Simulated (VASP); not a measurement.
**Cs3LuO3: single point with PBE**

Cs3LuO3:

```
Cs Lu O
1.0
     5.59037    0.00000    0.00000
     0.00000    5.59037    0.00000
     0.00000    0.00000    5.59037
Cs Lu O
3 1 3
Direct
  0.00000 0.50000 0.50000
  0.50000 0.00000 0.50000
  0.50000 0.50000 0.00000
  0.00000 0.00000 0.00000
  0.50000 0.00000 0.00000
  0.00000 0.50000 0.00000
  0.00000 0.00000 0.50000
```

The cell was generated, and may not be a known phase.

```
Program                : VASP 6.6.1
Task                   : single point
Functional             : PBE
Potentials or basis    : VASP PAW PBE potentials, release 64 (Cs_sv, Lu, O)
Cutoff                 : 600 eV
k mesh                 : 2 × 2 × 2
Occupations            : gaussian, width 0.15 eV
Spin                   : no spin polarisation
Dipole correction      : no
Further INCAR settings : ALGO = Normal; EDIFF = 1e-06; NBANDS = 44
```

- Pressure: -0.1 GPa
- Band gap on the k mesh: 0.60 eV

Levels at points of the mesh, in eV from the valence-band top:
```tsv
k point	band 31	band 32	band 33	band 34	band 35	band 36	band 37	band 38	band 39	band 40
(0.00, 0.00, 0.00)	-0.06	-0.06	0.00	0.00	0.00	0.60	1.29	1.36	1.36	1.36
(0.50, 0.00, 0.00)	-1.29	-0.12	-0.12	-0.08	-0.08	1.67	2.02	2.23	2.64	2.64
(0.50, 0.50, 0.00)	-1.51	-1.51	-1.32	-0.18	-0.18	2.70	2.70	2.83	3.15	3.81
(0.50, 0.50, 0.50)	-1.83	-1.83	-1.45	-1.45	-1.45	2.90	2.90	2.90	3.77	3.77
```

It took 60 s on 1 thread of Intel Xeon 8481C (shared host), peak memory 0.35 GiB.

Caveat: the k points lie up to 0.56 Å⁻¹ apart; semilocal functionals underestimate gaps, and a narrow one can read as zero; spin-orbit coupling is left out, which moves the levels of the heavy elements.
